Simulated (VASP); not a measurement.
# Zr2N (Pnnm) in VASP: single point with PBEsol

Aim: the single point of Zr2N with PBEsol.

All numbers are computed with VASP 6.6.1; they aren't measurements. Logs are shortened: lines on timing, memory, paths and dates and some standing lists are left out, and cuts for length are marked.

**1. The cell of the first run**

The structure is orthorhombic, space group Pnnm (No. 58). Conventional cell: a = 5.289 Å, b = 5.451 Å, c = 3.273 Å, α = 90.00°, β = 90.00°, γ = 90.00°. Zr (site symmetry m) has 3 N at 2.25 Å and 11 Zr at 3.10 to 3.27 Å within 3.3 Å. Within 3.0 Å of N (site symmetry 2/m) lie 6 Zr at 2.25 Å.

**2. Single point, PBEsol (strain +0.0150 x Voigt [1, -1, 0, 0, 0, 0])**

INCAR

```
SYSTEM = Zr2N
PREC     = Accurate       ! precision mode
ENCUT    = 520            ! plane-wave cutoff, eV
EDIFF    = 1E-6           ! SCF threshold, eV
ISMEAR   = 0              ! smearing method
SIGMA    = 0.15           ! smearing width, eV
LREAL    = .FALSE.        ! projectors in reciprocal space
LASPH    = .TRUE.         ! aspherical terms in the spheres
NELM     = 100            ! most SCF steps
ALGO     = Normal         ! electronic algorithm
ISIF     = 2              ! what is computed and relaxed
LWAVE    = .FALSE.        ! write WAVECAR
LCHARG   = .FALSE.        ! write CHGCAR
GGA      = PS             ! functional
NBANDS   = 38             ! bands
```

KPOINTS

```
Automatic mesh
0
G
  10 10 14
  0 0 0
```

POSCAR

```
Zr2N
1.0
    5.4505995006      0.0000000000      0.0000000000
    0.0000000000      5.2894980376      0.0000000000
    0.0000000000      0.0000000000      3.2726229568
Zr N
4 2
Direct
    0.2962523428      0.2962523428      0.0000000000
    0.7037476572      0.7037476572      0.0000000000
    0.7962523428      0.2037476572      0.5000000000
    0.2037476572      0.7962523428      0.5000000000
    0.0000000000      0.0000000000      0.0000000000
    0.5000000000      0.5000000000      0.5000000000
```

Potentials or basis: VASP PAW PBE potentials, release 64 (Zr_sv, N).

Launch:

```bash
cat potpaw_PBE.64/Zr_sv/POTCAR potpaw_PBE.64/N/POTCAR > POTCAR
mpirun -np 1 vasp_std > vasp.out
```

OUTCAR:

```text
SYSTEM = Zr2N
   PREC = Accurate
   ENCUT = 520
   EDIFF = 1E-6
   ISMEAR = 0
   LREAL = .FALSE.
   LASPH = .TRUE.
   NELM = 100
   ISIF = 2
   GGA = PS

 ion  position               nearest neighbor table
   1  0.296  0.296  0.000-   5 2.25   6 2.25   6 2.25   2 3.10   4 3.15   4 3.15   4 3.15   4 3.15
                             3 3.22   3 3.22   3 3.22   3 3.22   2 3.84   2 3.88
   2  0.704  0.704  0.000-   5 2.25   6 2.25   6 2.25   1 3.10   3 3.15   3 3.15   3 3.15   3 3.15
                             4 3.22   4 3.22   4 3.22   4 3.22   1 3.84   1 3.88
   3  0.796  0.204  0.500-   6 2.25   5 2.25   5 2.25   4 3.10   2 3.15   2 3.15   2 3.15   2 3.15
                             1 3.22   1 3.22   1 3.22   1 3.22   4 3.84   4 3.88
   4  0.204  0.796  0.500-   6 2.25   5 2.25   5 2.25   3 3.10   1 3.15   1 3.15   1 3.15   1 3.15
                             2 3.22   2 3.22   2 3.22   2 3.22   3 3.84   3 3.88
   5  0.000  0.000  0.000-   1 2.25   2 2.25   3 2.25   4 2.25   3 2.25   4 2.25
   6  0.500  0.500  0.500-   3 2.25   4 2.25   1 2.25   2 2.25   1 2.25   2 2.25

  LATTYP: Found a simple orthorhombic cell.
 ALAT       =     3.2726229568
 B/A-ratio  =     1.6162870295
 C/A-ratio  =     1.6655140456

  Lattice vectors:

 A1 = (   0.0000000000,   0.0000000000,  -3.2726229568)
 A2 = (   0.0000000000,   5.2894980376,   0.0000000000)
 A3 = (   5.4505995006,   0.0000000000,   0.0000000000)

Analysis of symmetry for initial positions (statically):
=====================================================================
 Subroutine PRICEL returns:
 Original cell was already a primitive cell.

 Routine SETGRP: Setting up the symmetry group for a
 simple orthorhombic supercell.

 Subroutine GETGRP returns: Found  8 space group operations
 (whereof  4 operations were pure point group operations)
 out of a pool of  8 trial point group operations.

The static configuration has the point symmetry C_2h.
 The point group associated with its full space group is D_2h.

Analysis of symmetry for dynamics (positions and initial velocities):
=====================================================================
 Subroutine PRICEL returns:
 Original cell was already a primitive cell.

 Routine SETGRP: Setting up the symmetry group for a
 simple orthorhombic supercell.

 Subroutine GETGRP returns: Found  8 space group operations
 (whereof  4 operations were pure point group operations)
 out of a pool of  8 trial point group operations.

The dynamic configuration has the point symmetry C_2h.
 The point group associated with its full space group is D_2h.

 Subroutine INISYM returns: Found  8 space group operations
 (whereof  4 operations are pure point group operations),
[... 110 lines left out ...]
   ISIF   =      2    stress and relaxation
   ISYM   =      2    0-nonsym 1-usesym 2-fastsym
   POTIM  = 0.5000    time-step for ionic-motion
   TEBEG  =    0.0;   TEEND  =   0.0 temperature during run
   PSTRESS=    0.0 pullay stress
   NELECT =      58.0000    total number of electrons
   NUPDOWN=      -1.0000    fix difference up-down
   EMIN   =  10.00;   EMAX   =-10.00  energy-range for DOS
   EFERMI =   0.00;   METHOD = LEGACY
   ISMEAR =     0;   SIGMA  =   0.15  broadening in eV -4-tet -1-fermi 0-gaus
   EFERMI_NEDOS =   21; number of points for ismear=-14 and -15
   IALGO  =     38    algorithm
   IMIX   =      4    mixing-type and parameters
     AMIX     =   0.40;   BMIX     =  1.00
     AMIX_MAG =   1.60;   BMIX_MAG =  1.00
  volume/ion in A,a.u.               =      15.73       106.12
  Fermi-wavevector in a.u.,A,eV,Ry     =   1.391979  2.630458 26.362713  1.937605
  Thomas-Fermi vector in A             =   2.515766
   LORBIT       =      0    0 simple, 1 ext, 2 COOP (PROOUT), +10 PAW based schemes
   GGA     = PS    functional components
   LHFCALC =     F    Hartree Fock is set to
   AEXX    =    0.0000 exact exchange contribution
   IVDW    =     0    specifies the selected vdW correction
   LEPSILON=     F    determine dielectric tensor
   LRPA    =     F    only Hartree local field effects (RPA)
 non-spin polarized calculation
 Gauss-broadening in eV      SIGMA  =   0.15
  energy-cutoff  :      520.00
  volume of cell :       94.35
 maximum number of plane-waves:      2564
 NGX is ok and might be reduce to    42

 number of electron      57.9999999 magnetization

 Free energy of the ion-electron system (eV)
  ---------------------------------------------------
  ext. energy  EPLUGINS =         0.00000000
  ---------------------------------------------------
  free energy    TOTEN  =       -61.80322303 eV

  energy without entropy =      -61.77059124  energy(sigma->0) =      -61.78690714

 E-fermi :   9.8676     XC(G=0): -11.9616

 val. band max:        9.8656068571   @ k =   0.4000   0.2000   0.2857
 cond. band min:       9.8700136978   @ k =   0.1000   0.2000   0.0714
 fundamental gap:      0.0044068407
 Fermi energy:         9.8675736491

 k-point     1 :       0.0000    0.0000    0.0000
  band No.  band energies     occupation
      1     -38.6628      2.00000
      2     -38.5182      2.00000
      3     -38.4924      2.00000
      4     -38.4397      2.00000
      5     -17.6886      2.00000
      6     -17.0412      2.00000
[... 973 lines left out ...]
     37      12.8860      0.00000
     38      12.8860      0.00000

 [... further k-points ...]

------------------------ aborting loop because EDIFF is reached ----------------------------------------

  FORCE on cell =-STRESS in cart. coord.  units (eV):
  Direction    XX          YY          ZZ          XY          YZ          ZX
  --------------------------------------------------------------------------------------
  -------------------------------------------------------------------------------------
  Total       -1.4062571      1.6422166      0.2235274      0.0000000      0.0000000      0.0000000
  in kB      -23.8792462     27.8860060      3.7956549      0.0000000      0.0000000      0.0000000
  external PRESSURE =       2.6008049 kB  Pullay stress =       0.0000000 kB

 VOLUME and BASIS-vectors are now :
 -----------------------------------------------------------------------------
  energy-cutoff  :      520.00
  volume of cell :       94.35
      direct lattice vectors                 reciprocal lattice vectors
     5.450599501  0.000000000  0.000000000     0.183466057  0.000000000  0.000000000
     0.000000000  5.289498038  0.000000000     0.000000000  0.189053856  0.000000000
     0.000000000  0.000000000  3.272622957     0.000000000  0.000000000  0.305565295

 POSITION                                       TOTAL-FORCE (eV/Angst)
 -----------------------------------------------------------------------------------
      1.61475      1.56703      0.00000         0.050075     -0.076601      0.000000
      3.83585      3.72247      0.00000        -0.050075      0.076601     -0.000000
      4.34005      1.07772      1.63631         0.050075      0.076601     -0.000000
      1.11055      4.21178      1.63631        -0.050075     -0.076601      0.000000
      0.00000      0.00000      0.00000         0.000000      0.000000      0.000000
      2.72530      2.64475      1.63631         0.000000      0.000000      0.000000
 -----------------------------------------------------------------------------------
    total drift:                                0.000000     -0.000000      0.000000

  FREE ENERGIE OF THE ION-ELECTRON SYSTEM (eV)
  ---------------------------------------------------
  free  energy   TOTEN  =       -61.8032230323 eV

  energy  without entropy=      -61.7705912442  energy(sigma->0) =      -61.78690714
```

OSZICAR:

```text
N       E                     dE             d eps       ncg     rms          rms(c)
DAV:   1     0.574461383085E+03    0.57446E+03   -0.31372E+04 21888   0.155E+03
DAV:   2    -0.158036062941E+02   -0.59026E+03   -0.57372E+03 24764   0.453E+02
DAV:   3    -0.659430190779E+02   -0.50139E+02   -0.49419E+02 34414   0.107E+02
DAV:   4    -0.693179592301E+02   -0.33749E+01   -0.33667E+01 32010   0.249E+01
DAV:   5    -0.694445155425E+02   -0.12656E+00   -0.12652E+00 30074   0.428E+00    0.361E+01
DAV:   6    -0.620401506990E+02    0.74044E+01   -0.42949E+01 27462   0.271E+01    0.159E+01
DAV:   7    -0.618566655060E+02    0.18349E+00   -0.51658E+00 30492   0.783E+00    0.824E+00
DAV:   8    -0.618161103801E+02    0.40555E-01   -0.46335E-01 25614   0.329E+00    0.125E+00
DAV:   9    -0.618052345900E+02    0.10876E-01   -0.16621E-01 28274   0.144E+00    0.682E-01
DAV:  10    -0.618030957926E+02    0.21388E-02   -0.33178E-02 28628   0.861E-01    0.140E-01
DAV:  11    -0.618032641885E+02   -0.16840E-03   -0.10102E-03 28026   0.190E-01    0.417E-02
DAV:  12    -0.618032227234E+02    0.41465E-04   -0.16115E-04 31258   0.555E-02    0.890E-03
DAV:  13    -0.618032233168E+02   -0.59340E-06   -0.10065E-05 22900   0.143E-02    0.331E-03
DAV:  14    -0.618032230323E+02    0.28454E-06   -0.37439E-07 15760   0.420E-03
   1 F= -.61803223E+02 E0= -.61786907E+02  d E =-.326318E-01
```

stdout:

```text
POSCAR found type information on POSCAR ZrN
 POSCAR found :  2 types and       6 ions
 scaLAPACK will be used
 -----------------------------------------------------------------------------
|                                                                             |
|                                                                             |
|     You enforced a specific xc type in the INCAR file but a different       |
|     I HOPE YOU KNOW WHAT YOU ARE DOING!                                     |
|                                                                             |
 -----------------------------------------------------------------------------

 LDA part: xc-table for (Slater+PW92), standard interpolation
 POSCAR, INCAR and KPOINTS ok, starting setup
 FFT: planning ... GRIDC
 FFT: planning ... GRID_SOFT
 FFT: planning ... GRID
 WAVECAR not read
 entering main loop
```

Run time: 14 min. Hardware: 1 thread of AMD EPYC 7R43 (Zen 3), shared host; peak memory 0.74 GiB.

What came out:

```
Free energy            : -61.8032 eV
Pressure               : 0.3 GPa
Largest force          : 0.092 eV/Å
Band gap on the k mesh : zero (bands 29 and 30 overlap by 2.62 eV)
```

Forces in eV/Å, atoms in the order of the input:
```
Zr   0.050 -0.077  0.000
Zr  -0.050  0.077  0.000
Zr   0.050  0.077  0.000
Zr  -0.050 -0.077  0.000
N    0.000  0.000  0.000
N    0.000  0.000  0.000
```

Caveat: the cell differs from its parent crystal (strain +0.0150 x Voigt [1, -1, 0, 0, 0, 0]); the stress differs along the axes, from -2 to 3 GPa; the PAW data sets were made with another functional, which shifts forces and pressure a little.
